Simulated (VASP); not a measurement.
Cu, 1 atom in the cell. The structure is cubic, space group Im-3m (No. 229). Conventional cell: a = 2.422 Å, b = 2.422 Å, c = 2.422 Å, α = 90.00°, β = 90.00°, γ = 90.00°. Within 2.8 Å of Cu (site symmetry m-3m) lie 14 Cu at 2.10 to 2.42 Å. This isn't the form of Cu at room conditions, which is fcc.

- Program: VASP 6.6.1
- Task: single point
- Functional: LDA
- Potentials or basis: VASP PAW LDA potentials, release 64 (Cu)
- Cutoff: 600 eV
- k mesh: 19 × 19 × 19
- Occupations: fermi-dirac, width 0.08 eV
- Spin: no spin polarisation
- Dipole correction: no
- Further INCAR settings: ALGO = Normal; EDIFF = 1e-06; NBANDS = 12

Potentials or basis: VASP PAW LDA potentials, release 64 (Cu).

Launch:

```console
$ cat potpaw_LDA.64/Cu/POTCAR > POTCAR
$ mpirun -np 1 vasp_std > vasp.out
```

Hardware: 1 thread of AMD EPYC (Zen 3) (shared host).

Q: How long does it take, and how much memory?

A: Run time: 23 s on 1 thread of AMD EPYC (Zen 3) (shared host), peak memory 0.1 GiB. Counts: scf iterations 11, k points 220.
